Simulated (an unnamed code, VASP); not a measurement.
## One calculation of SnSe2, two programs

```xyz
3
Lattice="3.8110 0.0000 0.0000 -1.9055 3.3004 0.0000 0.0000 0.0000 6.0746" Properties=species:S:1:pos:R:3 pbc="T T T"
Sn    0.0000    0.0000    0.0000
Se    0.0000    2.2003    1.6033
Se    1.9055    1.1001    4.4714
```

Change from the starting cell: z stretched by -1 %, ions relaxed.

Alike in both runs: functional PBE; k mesh 13 × 13 × 7; occupations fermi-dirac, width 0.02 eV; no spin polarisation.

The unnamed code relaxed the structure, and its values are those at the end. VASP's run is a single point on that final structure, the one shown.

|  | VASP | unnamed code |
| --- | --- | --- |
| version | VASP 6.6.1 | unnamed code |
| potentials or method | VASP PAW PBE potentials, release 64 (Sn_d, Se) | plane-wave PAW, scalar-relativistic |
| plane-wave cutoff (eV) | 520 | 420 |
| valence electrons in the cell | 26 | 46 |

|  | VASP | unnamed code | unnamed code less VASP |
| --- | --- | --- | --- |
| pressure (GPa) | 3.0 | 2.9 | -0.06 |
| rms of the force components (eV/Å) | 0.004 | 0.003 | -0.0016 |

The functional is the same, so the differences come from potentials, cutoffs and numerics. VASP's potentials hold 26 valence electrons a cell and the unnamed code's 46, so a difference there can come from the potentials and not from the codes. The unnamed code's warnings: stress scf threshold loose.

Time and hardware:

|  | unnamed code | VASP |
| --- | --- | --- |
| wall time | 43 s | not given |
| run on | 1 thread | 1 core |
| processor | Arm Neoverse V2 | Intel Xeon Platinum 8259CL (Skylake/Cascade Lake) |
| launch command | `dft run input.yaml --threads 1 --pin off --max-ram 3072MiB --backend cpu --events-out ev --progress --plain --runs-dir out` | `mpirun -np 1 vasp_std > vasp.out` |

Each time is that of a single run on a host shared with other jobs, which can slow it. The unnamed code's time covers its whole relaxation, of 3 steps. The unnamed code was a development build.
